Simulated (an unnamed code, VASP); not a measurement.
# MnO: VASP beside the unnamed code

The input INCAR:

```
PREC = Accurate ; ENCUT = 520
EDIFF = 1E-7 ; ISMEAR = -1
SIGMA = 0.05 ; LREAL = False
LASPH = True ; NELM = 150
ALGO = Normal ; ISIF = 2
LWAVE = False ; LCHARG = True
ISPIN = 2 ; MAGMOM = 4 0
LORBIT = 11 ; LMAXMIX = 4
GGA = PE ; IVDW = 12
LELF = True ; LVHAR = True
NBANDS = 20
```

KPOINTS

```
Automatic mesh
0
Gamma
  10 10 10
```

Contents of POSCAR:

```
MnO
1.0
    0.0000000000      2.2386359976      2.2386359976
    2.2386359976      0.0000000000      2.2386359976
    2.2386359976      2.2386359976      0.0000000000
Mn O
1 1
Direct
    0.0000000000      0.0000000000      0.0000000000
    0.5000000000      0.5000000000      0.5000000000
```

Contents of input.yaml:

```yaml
crystal:
  lattice:
    - [0.0, 2.2386359976, 2.2386359976]
    - [2.2386359976, 0.0, 2.2386359976]
    - [2.2386359976, 2.2386359976, 0.0]
  atoms:
    - { symbol: Mn, position: [0.0, 0.0, 0.0], spin: 4.0 }
    - { symbol: O, position: [0.5, 0.5, 0.5] }
hamiltonian:
  xc: pbe
  pseudopotentials: { kind: paw }
  dispersion: d3bj
magnetization:
  spin_polarized: true
kpoints:
  mp_grid: { grid: [10, 10, 10] }
scf:
  occupations: { method: fermi_dirac, width: 0.05 }
output:
  forces: true
  stress: true
  eigenvalues: true
  write_density: true
  write_potential: true
  elf: true
  volumetric_format: npy
```

Alike in both runs: task single point; functional PBE; dispersion D3(BJ); k mesh 10 × 10 × 10; occupations fermi-dirac, width 0.05 eV; collinear spin.

|  | VASP | unnamed code |
| --- | --- | --- |
| version | VASP 6.6.1 | unnamed code |
| potentials or method | VASP PAW PBE potentials, release 64 (Mn_pv, O) | unnamed-code PAW |
| plane-wave cutoff (eV) | 520 | 420 |
| valence electrons in the cell | 19 | 21 |

VASP gave:

- gap on the k mesh at the Fermi level (eV): none
- pressure (GPa): -6.8
- net moment per atom (μB): 2.41
- size of the moment on the site where the two differ most (μB): 4.37

What did the unnamed code give for the same quantities?

gap on the k mesh at the Fermi level (eV): none; pressure (GPa): -6.9; net moment per atom (μB): 2.41; size of the moment on the site where the two differ most (μB): 4.09.

Site moments also hang on the region over which each program counts them. A gap of «none» marks a metal or a gap that the smearing closes. VASP's potentials hold 19 valence electrons a cell and the unnamed code's 21, so a difference there can come from the potentials and not from the codes.

Time and hardware:

|  | VASP | unnamed code |
| --- | --- | --- |
| wall time | not given | 2.4 s |
| run on | 1 core | 2 threads |
| processor | Intel Xeon 6975P-C (Granite Rapids) | AMD EPYC 7B13 (Zen 3) |
| launch command | `mpirun -np 1 vasp_std > vasp.out` | `dft run input.yaml --threads 2 --pin off --max-ram 5120MiB --backend cpu --events-out ev --progress --plain --runs-dir out` |

Each time is that of a single run on a shared host, so it is rough. A run may also have computed things that aren't shown. The unnamed code was a development build.
